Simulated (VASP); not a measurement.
Wanted: the native input for a VASP 6.6.1 run.

```
Task                   : single point
Functional             : PBEsol
Potentials or basis    : VASP PAW PBE potentials, release 64 (K_sv, Br)
Cutoff                 : 400 eV
k mesh                 : 3 × 3 × 3
Occupations            : methfessel-paxton, width 0.15 eV
Spin                   : no spin polarisation
Dipole correction      : no
Further INCAR settings : ALGO = Normal; EDIFF = 1e-06; NBANDS = 24
```

The structure of KBr lies in POSCAR:

```
KBr
1.0
   -3.1509790000      0.0117440000      3.1837740000
    3.1611990000      0.0054090000      3.1939940000
   -0.0063350000      6.4181390000      0.0171530000
K Br
2 2
Direct
    0.0286168610      0.0182751687      0.9721099953
    0.3970585183      0.4959334479      0.5182741353
    0.0219738835      0.0390728377      0.4852044485
    0.4926023872      0.6454897372      0.0411577910
```

These files were run (other wordings do the same):

INCAR

```
ALGO = Normal
EDIFF = 1E-6
ENCUT = 400
GGA = PS
GGA_COMPAT = F
ISIF = 2
ISMEAR = 1
LASPH = T
LCHARG = F
LREAL = F
LWAVE = F
NBANDS = 24
NELM = 120
PREC = Accurate
SIGMA = 0.15
```

KPOINTS

```
k-points
0
Gamma
  3 3 3
```

Potentials or basis: VASP PAW PBE potentials, release 64 (K_sv, Br).

Command:

```bash
$ cat potpaw_PBE.64/K_sv/POTCAR potpaw_PBE.64/Br/POTCAR > POTCAR
$ mpirun -np 1 vasp_std > vasp.out
```

It gave:

```
Pressure               : 4.7 GPa
Largest force          : 1.791 eV/Å
Band gap on the k mesh : 4.44 eV
```

Caveat: the k points lie up to 0.47 Å⁻¹ apart; the PAW data sets were made with another functional, which shifts forces and pressure a little.

It took 21 s on 1 thread of Intel(R) Xeon(R) Platinum 8488C (Sapphire Rapids), on a shared host, peak memory 0.19 GiB.
